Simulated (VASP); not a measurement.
Crystal: S.

```xyz
1
Lattice="0.0000 1.9940 1.9940 1.9940 0.0000 1.9940 1.9940 1.9940 0.0000" Properties=species:S:1:pos:R:3 pbc="T T T"
S     0.0000    0.0000    0.0000
```

Base run:

* Program: VASP 6.6.1
* Functional: PBEsol
* Potentials or basis: VASP PAW PBE potentials, release 64 (S)
* Cutoff: 520 eV
* k mesh: 16 × 16 × 16
* Occupations: fermi-dirac, width 0.03 eV
* Spin: no spin polarisation

Its results: band gap on the k mesh zero (band 3 reaches 10.59 eV, above the bottom of band 4 at 4.82 eV); pressure -5.1 GPa.

Problem. The run is repeated on the same cell with these changes: functional from PBEsol to PBE. What comes out?

Solution. Band gap on the k mesh zero (band 3 reaches 10.61 eV, above the bottom of band 4 at 4.91 eV); pressure -0.1 GPa.

PBE binds less tightly than PBEsol, so the same cell stands under more pressure.

Caveats: the PAW data sets were made with another functional, which shifts forces and pressure a little (some runs).

Of two timed runs behind this, the shorter took 14 s of wall time and the longer 15 s, on one MPI rank of Intel Xeon Platinum 8488C (Sapphire Rapids). Launch command: `mpirun -np 1 vasp_std > vasp.out`. The hosts were shared with other jobs.
